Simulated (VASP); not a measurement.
Write the native input for VASP 6.6.1 that does the following.

```
Task                   : single point
Functional             : PBE
Potentials or basis    : VASP PAW PBE potentials, release 64 (Fe)
Cutoff                 : 600 eV
k mesh                 : 7 × 14 × 14
Occupations            : fermi-dirac, width 0.05 eV
Spin                   : collinear spin, antiferromagnetic start
Starting moments       : [1.6, -1.6] μB
Dipole correction      : no
Further INCAR settings : ALGO = Normal; EDIFF = 1e-06; NBANDS = 19
```

The structure of Fe lies in POSCAR:

```
Fe
1.0
   -2.8820000000      2.8820000000      2.8820000000
    1.4410000000     -1.4410000000      1.4410000000
    1.4410000000      1.4410000000     -1.4410000000
Fe
2
Direct
    0.0000000000      0.0000000000      0.0000000000
    0.5000000000      0.0000000000      0.0000000000
```

These files were run (other wordings do the same):

INCAR

```
SYSTEM = Fe
PREC = Accurate
ENCUT = 600
EDIFF = 1E-6
ISMEAR = -1
SIGMA = 0.05
LREAL = .FALSE.
LASPH = .TRUE.
NELM = 200
ALGO = Normal
ISIF = 2
LWAVE = .FALSE.
LCHARG = .FALSE.
ISPIN = 2
MAGMOM = 1.6 -1.6
LORBIT = 11
LMAXMIX = 4
GGA = PE
NBANDS = 19
GGA_COMPAT = .FALSE.
```

KPOINTS

```
regular mesh
0
G
  7 14 14
  0 0 0
```

Potentials or basis: VASP PAW PBE potentials, release 64 (Fe).

Command:

```bash
$ cat potpaw_PBE.64/Fe/POTCAR > POTCAR
$ mpirun -np 1 vasp_std > vasp.out
```

Results of the run:

* Pressure: -9.6 GPa
* Band gap on the k mesh: zero (filled and empty bands overlap)
* Net moment: 0.00 μB per cell
* Site moments: Fe +2.13, -2.13 μB
* Valence electrons inside the program's atomic spheres: Fe 7.16

Caveat: the stress differs along the axes, from -12 to -5 GPa; the antiferromagnetic order is the one typed at the start, and another may lie lower.

It took 7.4 min on 1 thread of Oxide Virtual Turin-like Processor, on a shared host, peak memory 0.26 GiB.
